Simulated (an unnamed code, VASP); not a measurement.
# Two plane-wave programs on SiC3

The input INCAR:

```
SYSTEM = SiC3
ALGO = Normal
EDIFF = 1E-6
EDIFFG = -0.01
ENCUT = 600
GGA = PE
IBRION = 2
ISIF = 3
ISMEAR = 0
LASPH = .TRUE.
LCHARG = .FALSE.
LREAL = .FALSE.
LWAVE = .FALSE.
NELM = 60
NSW = 100
PREC = Accurate
SIGMA = 0.1
```

KPOINTS

```
k-points
0
G
  14 14 14
  0 0 0
```

The input POSCAR:

```
SiC3
1.0
    3.5756617821      0.0000000000      0.0000000000
    0.0000000000      3.5756617821      0.0000000000
    0.0000000000      0.0000000000      3.4043554892
Si C
1 3
Direct
    0.0000000000      0.0000000000      0.0000000000
    0.5000000000      0.5000000000      0.1987646050
    0.0000000000      0.0000000000      0.5000000000
    0.5000000000      0.5000000000      0.8012353950
```

Input for the unnamed code:

```yaml
crystal:
  lattice:
    - [3.5756617821, 0.0, 0.0]
    - [0.0, 3.5756617821, 0.0]
    - [0.0, 0.0, 3.4043554892]
  atoms:
    - { symbol: Si, position: [0.0, 0.0, 0.0] }
    - { symbol: C, position: [0.5, 0.5, 0.198764605] }
    - { symbol: C, position: [0.0, 0.0, 0.5] }
    - { symbol: C, position: [0.5, 0.5, 0.801235395] }
basis:
  ecutwfc: 420
kpoints:
  mp_grid: { grid: [14, 14, 14] }
hamiltonian:
  xc: pbe
scf:
  occupations: { method: gaussian, width: 0.1 }
output:
  forces: true
  stress: true
  eigenvalues: true
relax:
  adjacent_minimum: "off"
  f_tol: 0.01
  max_steps: 80
  cell: { stress_tol: 0.05 }
```

Alike in both runs: task relaxation of cell and atoms; functional PBE; k mesh 14 × 14 × 14; occupations gaussian, width 0.1 eV; no spin polarisation.

|  | VASP | unnamed code |
| --- | --- | --- |
| version | VASP 6.6.1 | unnamed code |
| potentials or method | VASP PAW PBE potentials, release 64 (Si, C), cutoff 600 eV | scalar-relativistic, plane waves, PAW |
| valence electrons in the cell | 16 | 16 |

```tsv
	VASP	unnamed code	unnamed code less VASP
gap on the k mesh at the Fermi level, each at its own relaxed structure (eV)	1.04	1.14	+0.099
relaxed volume (Å³/atom)	16.68	24.05	+7.371
relaxed length of the cell vector where the two differ most in proportion (Å)	4.672	5.610	+0.9377
```

One of these differences is far larger than is usual between the two programs; its cause wasn't traced.

Noted on VASP's run: the volume moved by over 15 %.

Cost of the runs:

|  | unnamed code | VASP |
| --- | --- | --- |
| wall time | 9.1 min | not given |
| run on | 1 thread | 1 core |
| processor | Intel Xeon at 2.7 GHz | virtual AMD Turin |
| launch command | `dft run input.yaml --threads 1 --pin off --max-ram 2560MiB --backend cpu --events-out ev --progress --plain --runs-dir out` | `mpirun -np 1 vasp_std > vasp.out` |

Each time is that of a single run on a host shared with other jobs, which can slow it. The unnamed code's time covers its whole relaxation, of 32 steps. The unnamed code was a development build.
